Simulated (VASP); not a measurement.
Here is a VASP 6.6.1 calculation.

Contents of INCAR:

```
PREC = Accurate
ENCUT = 400
EDIFF = 1E-6
ISMEAR = 0
SIGMA = 0.1
LREAL = F
LASPH = T
NELM = 120
ALGO = Normal
ISIF = 2
LWAVE = F
LCHARG = F
LDIPOL = T
IDIPOL = 3
DIPOL = 0.5 0.5 0.400
GGA = PE
IVDW = 12
NBANDS = 35
GGA_COMPAT = F
NELMDL = -8
```

Contents of KPOINTS:

```
Automatic mesh
0
Gamma
  12 12 1
```

POSCAR

```
WSe2
1.0
    3.2437854549      0.0000000000      0.0000000000
   -1.6218927274      2.8092006084      0.0000000000
    0.0000000000      0.0000000000     24.4564927163
W Se
2 4
Direct
    0.0000000000      0.0000000000      0.2551111172
   -0.3333333333      0.3333333333      0.5449419789
    0.3333333333      0.6666666667      0.3262220160
    0.6666666667      0.3333333333      0.1840002184
    0.0000000000      1.0000000000      0.6160528777
    0.3333333333      0.6666666667      0.4738310801
```

Potentials or basis: VASP PAW PBE potentials, release 64 (W_sv, Se).

Command:

```console
$ cat potpaw_PBE.64/W_sv/POTCAR potpaw_PBE.64/Se/POTCAR > POTCAR
$ mpirun -np 1 vasp_std > vasp.out
```

Problem. Predict the dispersion energy per atom.

Solution. -0.389 eV.

Problem. What does it give for the band gap on the k mesh?

Solution. Zero (bands 26 and 27 overlap by 0.41 eV).

Problem. What does it give for the largest force?

Solution. 0.047 eV/Å.

Forces on the atoms (eV/Å):
```
W    0.000  0.000  0.023
W    0.000  0.000 -0.023
Se   0.000  0.000  0.047
Se   0.000  0.000 -0.022
Se   0.000  0.000  0.022
Se   0.000  0.000 -0.047
```

Caveat: spin-orbit coupling is left out, which moves the levels of the heavy elements.

Time and hardware: the PBE+D3(BJ) single point behind this (6 atoms in its input) took 1.8 min of wall time on one MPI rank of Intel Xeon 8481C. The host was shared, so the time is rough.
